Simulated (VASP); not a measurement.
# AlAs (Imm2) in VASP: further runs

The runs below take AlAs through relaxation of the atoms, with PBEsol.

Program: VASP 6.6.1. These are calculated values, not measurements. Logs are shortened: lines on timing, memory, paths and dates and some standing lists are left out, and cuts for length are marked.

### Step 1. The cell of the first run

The structure is orthorhombic, space group Imm2 (No. 44). The conventional cell has a = 4.011 Å, b = 4.053 Å, c = 5.647 Å, α = 90.00°, β = 90.00°, γ = 90.00°. Al (site symmetry mm2) has 4 As at 2.46 Å within 3.2 Å. As (site symmetry mm2) has 4 Al at 2.46 Å within 3.2 Å.

### Step 2. Relaxation of the atoms, PBEsol (strained cell)

File INCAR:

```
SYSTEM = AlAs
PREC = Accurate
ENCUT = 450
EDIFF = 1E-7
ISMEAR = 0
SIGMA = 0.02
LREAL = .FALSE.
LASPH = .TRUE.
NELM = 120
ALGO = Normal
ISIF = 2
LWAVE = .FALSE.
LCHARG = .FALSE.
GGA = PS
IBRION = 2
NSW = 60
EDIFFG = -0.002
GGA_COMPAT = .FALSE.
NELMIN = 4
```

File KPOINTS:

```
regular mesh
0
G
  8 8 8
  0 0 0
```

File POSCAR:

```
AlAs
1.0
    0.0148393195      2.8508326925      2.8236353034
    2.8508326925      0.0148393195      2.8236353034
    2.8656720121      2.8656720121      0.0000000000
Al As
1 1
Direct
    0.0008685367      0.0008685367     -0.0008685367
    0.2491314633      0.2491314633      0.2508685367
```

Potentials or basis: VASP PAW PBE potentials, release 64 (Al, As).

Started as:

```sh
cat potpaw_PBE.64/Al/POTCAR potpaw_PBE.64/As/POTCAR > POTCAR
mpirun -np 1 vasp_std > vasp.out
```

OUTCAR:

```text
SYSTEM = AlAs
   PREC = Accurate
   ENCUT = 450
   EDIFF = 1E-7
   ISMEAR = 0
   LREAL = .FALSE.
   LASPH = .TRUE.
   NELM = 120
   ISIF = 2
   GGA = PS
   IBRION = 2
   NSW = 60
   EDIFFG = -0.002
   NELMIN = 4

 ion  position               nearest neighbor table
   1  0.001  0.001  0.999-   2 2.46   2 2.46   2 2.46   2 2.46
   2  0.249  0.249  0.251-   1 2.46   1 2.46   1 2.46   1 2.46

  LATTYP: Found a body centered orthorhombic cell.
 ALAT       =     4.0107002909
 B/A-ratio  =     1.0104649889
 C/A-ratio  =     1.4080510128

  Lattice vectors:

 A1 = (   2.8508326926,   0.0148393196,  -2.8236353034)
 A2 = (  -2.8508326925,  -0.0148393195,  -2.8236353034)
 A3 = (   0.0148393195,   2.8508326925,   2.8236353034)

Analysis of symmetry for initial positions (statically):
=====================================================================
 Subroutine PRICEL returns:
 Original cell was already a primitive cell.

 Routine SETGRP: Setting up the symmetry group for a
 body centered orthorhombic supercell.

 Subroutine GETGRP returns: Found  4 space group operations
 (whereof  4 operations were pure point group operations)
 out of a pool of  8 trial point group operations.

The static configuration has the point symmetry C_2v.

Analysis of symmetry for dynamics (positions and initial velocities):
=====================================================================
 Subroutine PRICEL returns:
 Original cell was already a primitive cell.

 Routine SETGRP: Setting up the symmetry group for a
 body centered orthorhombic supercell.

 Subroutine GETGRP returns: Found  4 space group operations
 (whereof  4 operations were pure point group operations)
 out of a pool of  8 trial point group operations.

The dynamic configuration has the point symmetry C_2v.

 Subroutine INISYM returns: Found  4 space group operations
 (whereof  4 operations are pure point group operations),
[... 152 lines left out ...]
  -------------------------------------------------------------------------------------
  Total       -0.0695020     -0.0695020      0.0723047     -0.1452620     -0.0000000     -0.0000000
  in kB       -2.4262620     -2.4262620      2.5241012     -5.0709865     -0.0000000     -0.0000000
  external PRESSURE =      -0.7761409 kB  Pullay stress =       0.0000000 kB

 VOLUME and BASIS-vectors are now :
 -----------------------------------------------------------------------------
  energy-cutoff  :      450.00
  volume of cell :       45.90
      direct lattice vectors                 reciprocal lattice vectors
     0.014839319  2.850832693  2.823635303    -0.176305066  0.176305066  0.177076692
     2.850832693  0.014839319  2.823635303     0.176305066 -0.176305066  0.177076692
     2.865672012  2.865672012  0.000000000     0.174479144  0.174479144 -0.177076692

 POSITION                                       TOTAL-FORCE (eV/Angst)
 -----------------------------------------------------------------------------------
      2.86567      2.86567      0.00490         0.000000      0.000000     -0.007075
      1.43284      1.43284      1.40691        -0.000000     -0.000000      0.007075
 -----------------------------------------------------------------------------------
    total drift:                                0.000000      0.000000     -0.000007

  FREE ENERGIE OF THE ION-ELECTRON SYSTEM (eV)
  ---------------------------------------------------
  free  energy   TOTEN  =       -10.0634014779 eV

  energy  without entropy=      -10.0634014779  energy(sigma->0) =      -10.06340148

--------------------------------------- Ionic step        2  -------------------------------------------

 number of electron       8.0000000 magnetization

 Free energy of the ion-electron system (eV)
  ---------------------------------------------------
  ext. energy  EPLUGINS =         0.00000000
  ---------------------------------------------------
  free energy    TOTEN  =       -10.06340424 eV

  energy without entropy =      -10.06340424  energy(sigma->0) =      -10.06340424

 E-fermi :   3.8261     XC(G=0):  -9.1497

 val. band max:        3.7311815850   @ k =   0.0000   0.0000   0.0000
 cond. band min:       5.0043020195   @ k =   0.5000   0.5000   0.0000
 fundamental gap:      1.2731204345
 Fermi energy:         3.8261305316

 k-point     1 :       0.0000    0.0000    0.0000
  band No.  band energies     occupation
      1      -8.1189      2.00000
      2       3.6438      2.00000
      3       3.7296      2.00000
      4       3.7312      2.00000
      5       5.5838      0.00000
      6       7.8921      0.00000
      7       7.9383      0.00000
      8       8.0074      0.00000
[... 243 lines left out ...]
 k-point    24 :       0.2500    0.0000    0.1250
  band No.  band energies     occupation
      1      -7.5832      2.00000
      2       0.8269      2.00000
      3       2.8042      2.00000
      4       2.8699      2.00000
      5       6.9534      0.00000
      6       7.6982      0.00000
      7       9.2296      0.00000
      8       9.3576      0.00000

 [... further k-points ...]

------------------------ aborting loop because EDIFF is reached ----------------------------------------

  FORCE on cell =-STRESS in cart. coord.  units (eV):
  Direction    XX          YY          ZZ          XY          YZ          ZX
  --------------------------------------------------------------------------------------
  -------------------------------------------------------------------------------------
  Total       -0.0689926     -0.0689926      0.0729497     -0.1506505     -0.0000000     -0.0000000
  in kB       -2.4084801     -2.4084801      2.5466180     -5.2590932     -0.0000000     -0.0000000
  external PRESSURE =      -0.7567807 kB  Pullay stress =       0.0000000 kB

 VOLUME and BASIS-vectors are now :
 -----------------------------------------------------------------------------
  energy-cutoff  :      450.00
  volume of cell :       45.90
      direct lattice vectors                 reciprocal lattice vectors
     0.014839319  2.850832693  2.823635303    -0.176305066  0.176305066  0.177076692
     2.850832693  0.014839319  2.823635303     0.176305066 -0.176305066  0.177076692
     2.865672012  2.865672012  0.000000000     0.174479144  0.174479144 -0.177076692

 POSITION                                       TOTAL-FORCE (eV/Angst)
 -----------------------------------------------------------------------------------
      2.86567      2.86567      0.00456         0.000000      0.000000     -0.000898
      1.43284      1.43284      1.40725        -0.000000     -0.000000      0.000898
 -----------------------------------------------------------------------------------
    total drift:                                0.000000      0.000000      0.000000

  FREE ENERGIE OF THE ION-ELECTRON SYSTEM (eV)
  ---------------------------------------------------
  free  energy   TOTEN  =       -10.0634042362 eV

  energy  without entropy=      -10.0634042362  energy(sigma->0) =      -10.06340424

 reached required accuracy - stopping structural energy minimisation
```

Wall time 75 s (1 thread of Oxide Virtual Turin-like, shared host); peak memory 0.14 GiB.

Results:

```
Free energy               : -10.0634 eV
Energy gained by relaxing : 0.0 meV/atom
Ionic steps               : 2
Pressure after relaxing   : -0.1 GPa
Band gap on the k mesh    : 1.27 eV (least direct gap 1.85 eV)
```

Stress tensor (GPa, compression positive):
```
-0.24 -0.53  0.00
-0.53 -0.24  0.00
 0.00  0.00  0.25
```

Final structure:
```
Al As
1.0
     0.01484    2.85083    2.82364
     2.85083    0.01484    2.82364
     2.86567    2.86567    0.00000
Al As
1 1
Direct
  0.00081 0.00081 0.99919
  0.24919 0.24919 0.25081
```

Levels at points of the mesh, in eV from the valence-band top:
| k point | band 2 | band 3 | band 4 | band 5 | band 6 | band 7 |
| --- | --- | --- | --- | --- | --- | --- |
| (0.00, 0.00, 0.00) | -0.09 | 0.00 | 0.00 | 1.85 | 4.16 | 4.21 |
| (0.50, 0.00, 0.00) | -5.57 | -0.93 | -0.82 | 1.96 | 4.51 | 4.63 |
| (0.50, 0.50, 0.00) | -5.39 | -2.29 | -2.17 | 1.27 | 2.13 | 10.13 |
| (0.00, 0.00, 0.50) | -5.59 | -0.84 | -0.80 | 2.05 | 4.60 | 4.64 |
| (0.50, 0.00, 0.50) | -5.45 | -2.17 | -2.17 | 1.32 | 2.22 | 10.06 |

Caveat: the cell differs from its parent crystal (strained cell); the PAW data sets were made with another functional, which shifts forces and pressure a little.

### Step 3. Relaxation of the atoms, PBEsol (strained cell)

File INCAR:

```
SYSTEM = AlAs
PREC = Accurate
ENCUT = 450
EDIFF = 1E-7
ISMEAR = 0
SIGMA = 0.02
LREAL = .False.
LASPH = .True.
NELM = 120
ALGO = Normal
ISIF = 2
LWAVE = .False.
LCHARG = .False.
GGA = PS
IBRION = 2
NSW = 60
EDIFFG = -0.002
GGA_COMPAT = .False.
NELMIN = 4
```

File KPOINTS:

```
regular mesh
0
Gamma
  8 8 8
  0 0 0
```

File POSCAR:

```
AlAs
1.0
    0.0144556628      2.8512163493      2.8231936332
    2.8512163493      0.0144556628      2.8231936332
    2.8656720121      2.8656720121      0.0000000000
Al As
1 1
Direct
    0.0008041920      0.0008041920     -0.0008041920
    0.2491958080      0.2491958080      0.2508041920
```

Potentials or basis: VASP PAW PBE potentials, release 64 (Al, As).

Started as:

```sh
cat potpaw_PBE.64/Al/POTCAR potpaw_PBE.64/As/POTCAR > POTCAR
mpirun -np 1 vasp_std > vasp.out
```

OUTCAR:

```text
SYSTEM = AlAs
   PREC = Accurate
   ENCUT = 450
   EDIFF = 1E-7
   ISMEAR = 0
   LREAL = .False.
   LASPH = .True.
   NELM = 120
   ISIF = 2
   GGA = PS
   IBRION = 2
   NSW = 60
   EDIFFG = -0.002
   NELMIN = 4

 ion  position               nearest neighbor table
   1  0.001  0.001  0.999-   2 2.46   2 2.46   2 2.46   2 2.46
   2  0.249  0.249  0.251-   1 2.46   1 2.46   1 2.46   1 2.46

[... 504 lines left out ...]

------------------------ aborting loop because EDIFF is reached ----------------------------------------

  FORCE on cell =-STRESS in cart. coord.  units (eV):
  Direction    XX          YY          ZZ          XY          YZ          ZX
  --------------------------------------------------------------------------------------
  -------------------------------------------------------------------------------------
  Total       -0.0728277     -0.0728277      0.0734975     -0.1471221      0.0000000      0.0000000
  in kB       -2.5420698     -2.5420698      2.5654498     -5.1353330      0.0000000      0.0000000
  external PRESSURE =      -0.8395633 kB  Pullay stress =       0.0000000 kB

 VOLUME and BASIS-vectors are now :
 -----------------------------------------------------------------------------
  energy-cutoff  :      450.00
  volume of cell :       45.90
      direct lattice vectors                 reciprocal lattice vectors
     0.014455663  2.851216349  2.823193633    -0.176257378  0.176257378  0.177104395
     2.851216349  0.014455663  2.823193633     0.176257378 -0.176257378  0.177104395
     2.865672012  2.865672012  0.000000000     0.174479144  0.174479144 -0.177104395

 POSITION                                       TOTAL-FORCE (eV/Angst)
 -----------------------------------------------------------------------------------
      2.86567      2.86567      0.00441         0.000000      0.000000     -0.000332
      1.43284      1.43284      1.40718        -0.000000     -0.000000      0.000332
 -----------------------------------------------------------------------------------
    total drift:                                0.000000      0.000000     -0.000005

  FREE ENERGIE OF THE ION-ELECTRON SYSTEM (eV)
  ---------------------------------------------------
  free  energy   TOTEN  =       -10.0634146651 eV

  energy  without entropy=      -10.0634146651  energy(sigma->0) =      -10.06341467

 reached required accuracy - stopping structural energy minimisation
```

OSZICAR:

```text
N       E                     dE             d eps       ncg     rms          rms(c)
DAV:   1     0.119281172837E+02    0.11928E+02   -0.28813E+03  1528   0.662E+02
DAV:   2    -0.981665592519E+01   -0.21745E+02   -0.21038E+02  2064   0.857E+01
DAV:   3    -0.103263187781E+02   -0.50966E+00   -0.50966E+00  1896   0.176E+01
DAV:   4    -0.103285482376E+02   -0.22295E-02   -0.22295E-02  2432   0.130E+00
DAV:   5    -0.103285532367E+02   -0.49992E-05   -0.49992E-05  1896   0.488E-02    0.324E+00
DAV:   6    -0.101114074809E+02    0.21715E+00   -0.42019E-01  1680   0.290E+00    0.184E+00
DAV:   7    -0.100651760039E+02    0.46231E-01   -0.18668E-01  2016   0.206E+00    0.659E-01
DAV:   8    -0.100633135173E+02    0.18625E-02   -0.97754E-03  1576   0.592E-01    0.921E-02
DAV:   9    -0.100633617470E+02   -0.48230E-04   -0.32567E-04  2144   0.136E-01    0.507E-02
DAV:  10    -0.100634128615E+02   -0.51114E-04   -0.59759E-05  1896   0.553E-02    0.599E-03
DAV:  11    -0.100634143316E+02   -0.14701E-05   -0.76004E-06  1984   0.151E-02    0.322E-03
DAV:  12    -0.100634142647E+02    0.66910E-07   -0.12418E-06  1936   0.620E-03    0.145E-03
DAV:  13    -0.100634142779E+02   -0.13277E-07   -0.37791E-08  1096   0.143E-03
   1 F= -.10063414E+02 E0= -.10063414E+02  d E =-.100634E+02
       N       E                     dE             d eps       ncg     rms          rms(c)
DAV:   1    -0.100634146280E+02   -0.36337E-06   -0.12083E-05  1760   0.230E-02    0.790E-04
DAV:   2    -0.100634146664E+02   -0.38410E-07   -0.41455E-07  2088   0.488E-03    0.365E-04
DAV:   3    -0.100634146648E+02    0.16022E-08   -0.54620E-09   800   0.554E-04    0.175E-04
DAV:   4    -0.100634146651E+02   -0.26660E-09   -0.26618E-09   760   0.357E-04
   2 F= -.10063415E+02 E0= -.10063415E+02  d E =-.387164E-06
```

CONTCAR:

```text
AlAs
   1.00000000000000
     0.0144556628000000    2.8512163493000000    2.8231936331999998
     2.8512163493000000    0.0144556628000000    2.8231936331999998
     2.8656720121000001    2.8656720121000001    0.0000000000000000
  Al              As
     1     1
Direct
     0.0007818897258896    0.0007818897258896    0.9992181102741104
     0.2492181102741104    0.2492181102741104    0.2507818897258896

  0.00000000E+00  0.00000000E+00  0.00000000E+00
  0.00000000E+00  0.00000000E+00  0.00000000E+00
```

Wall time 73 s (1 thread of Oxide Virtual Turin-like, shared host); peak memory 0.14 GiB.

What came out:

| Property | Result |
| --- | --- |
| Free energy | -10.0634 eV |
| Energy gained by relaxing | 0.0 meV/atom |
| Ionic steps | 2 |
| Pressure after relaxing | -0.1 GPa |
| Band gap on the k mesh | 1.27 eV (least direct gap 1.85 eV) |

Final structure:
```
Al As
1.0
     0.01446    2.85122    2.82319
     2.85122    0.01446    2.82319
     2.86567    2.86567    0.00000
Al As
1 1
Direct
  0.00078 0.00078 0.99922
  0.24922 0.24922 0.25078
```

Caveat: the cell differs from its parent crystal (strained cell); the PAW data sets were made with another functional, which shifts forces and pressure a little. A k mesh can miss the band edges.
